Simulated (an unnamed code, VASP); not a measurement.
**Sb: VASP beside the unnamed code**

```
Sb
1.0
     0.00000    3.32309    3.32309
     3.32309    0.00000    3.32309
     3.32309    3.32309    0.00000
Sb
2
Direct
  0.12500 0.12500 0.12500
  0.87500 0.87500 0.87500
```

Alike in both runs: task relaxation of cell and atoms; functional RPBE; k mesh 8 × 8 × 8; occupations fermi-dirac, width 0.1 eV; no spin polarisation.

|  | VASP | unnamed code |
| --- | --- | --- |
| version | VASP 6.6.1 | unnamed code |
| potentials or method | VASP PAW PBE potentials, release 64 (Sb), cutoff 600 eV | plane waves (420 eV) with PAW, scalar-relativistic |
| valence electrons in the cell | 10 | 30 |

```csv
,VASP,unnamed code,unnamed code less VASP
relaxed volume (Å³/atom),44.31,44.33,+0.020
relaxed cell length with the largest relative difference (Å),5.004,5.005,+0.0008
```

VASP's potentials were made for PBE, not for RPBE. VASP's potentials hold 10 valence electrons a cell and the unnamed code's 30, so a difference there can come from the potentials and not from the codes.

Spin-orbit coupling is off throughout. Noted on VASP's run: the volume moved by over 15 %.

Run times:

- unnamed code: 20 s of wall time on 2 threads of an Intel Xeon Platinum 8259CL (Skylake/Cascade Lake).

Each run was timed once on a shared host, so it is rough. The unnamed code's time covers its whole relaxation, of 5 steps. The unnamed code was a development build.
